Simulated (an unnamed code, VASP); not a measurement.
Two plane-wave programs on Ga2AsN

```
CELL_PARAMETERS angstrom
0.00000 2.53537 2.53537
2.53537 0.00000 2.53537
10.27713 10.27713 -0.13566
ATOMIC_POSITIONS crystal
Ga 0.94439 0.94439 0.04171
Ga 0.00324 0.00324 0.24757
Ga 0.06087 0.06087 0.45435
Ga 0.00365 0.00365 0.74726
N 0.22037 0.22037 0.08472
N 0.27674 0.27674 0.29245
As 0.27233 0.27233 0.54575
As 0.21841 0.21841 0.83620
```

Alike in both runs: functional PBEsol; k mesh 6 × 6 × 6; occupations gaussian, width 0.1 eV; no spin polarisation.

The unnamed code relaxed the structure, and its values are those at the end. VASP's run is a single point on that final structure, the one shown.

|  | VASP | unnamed code |
| --- | --- | --- |
| version | VASP 6.6.1 | unnamed code |
| potentials or method | VASP PAW PBE potentials, release 64 (Ga_d, N, As), cutoff 600 eV | scalar-relativistic, plane waves, PAW |
| valence electrons in the cell | 72 | 92 |

|  | VASP | unnamed code | unnamed code less VASP |
| --- | --- | --- | --- |
| gap on the k mesh at the Fermi level (eV) | none | none | - |
| pressure (GPa) | 0.1 | 0.0 | -0.04 |
| rms of the force components (eV/Å) | 0.020 | 0.020 | -0.0003 |

VASP's potentials were made for PBE, not for PBEsol, and the unnamed code warns of the same on its side. A gap of «none» marks a metal or a gap that the smearing closes. VASP's potentials hold 72 valence electrons a cell and the unnamed code's 92, so a difference there can come from the potentials and not from the codes.

Run times:

|  | unnamed code | VASP |
| --- | --- | --- |
| wall time | 28 s | not given |
| run on | 4 threads | 1 core |
| processor | Intel Xeon Platinum 8488C (Sapphire Rapids) | AMD EPYC 7R13 |
| launch command | `dft run input.yaml --threads 4 --pin off --max-ram 12288MiB --backend cpu --events-out ev --progress --plain --runs-dir out` | `mpirun -np 1 vasp_std > vasp.out` |

Each time is that of a single run on a shared host, so it is rough. The unnamed code's time covers its whole relaxation, of 7 steps. The unnamed code was a development build.
